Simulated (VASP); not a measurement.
HfC5, 6 atoms in the cell. The structure is cubic, space group F-43m (No. 216). Conventional cell: a = 6.904 Å, b = 6.904 Å, c = 6.904 Å, α = 90.00°, β = 90.00°, γ = 90.00°. Within 3.8 Å of Hf (site symmetry -43m) lie 16 C at 2.86 to 2.99 Å. C (site symmetry -43m) has 12 C at 2.86 Å and 4 Hf at 2.99 Å within 3.8 Å. C (site symmetry 3m) has 9 C at 2.42 to 2.86 Å and 3 Hf at 2.86 Å within 3.2 Å. The cell was generated, and may not be a known phase.

| Quantity | Value |
| --- | --- |
| Program | VASP 6.6.1 |
| Task | relaxation of cell and atoms |
| Functional | PBE |
| Potentials or basis | VASP PAW PBE potentials, release 64 (Hf_pv, C) |
| Cutoff | 600 eV |
| k mesh | 4 × 4 × 4 |
| Occupations | gaussian, width 0.2 eV |
| Spin | no spin polarisation |
| Dipole correction | no |
| Further INCAR settings | ALGO = Normal; EDIFF = 1e-07; IBRION = 2; EDIFFG = -0.08; NSW = 36; ISIF = 3 |

Potentials or basis: VASP PAW PBE potentials, release 64 (Hf_pv, C).

The run is started by

```console
$ cat potpaw_PBE.64/Hf_pv/POTCAR potpaw_PBE.64/C/POTCAR > POTCAR
$ mpirun -np 1 vasp_std > vasp.out
```

Hardware: 1 thread of Intel(R) Xeon(R) Processor (Emerald Rapids) (shared host).

Question: How long does it take, and how much memory?

Answer: It took 7.2 min on 1 thread of Intel(R) Xeon(R) Processor (Emerald Rapids) (shared host), peak memory 0.25 GiB. Counts: scf iterations 150, k points 8, ion steps 15.
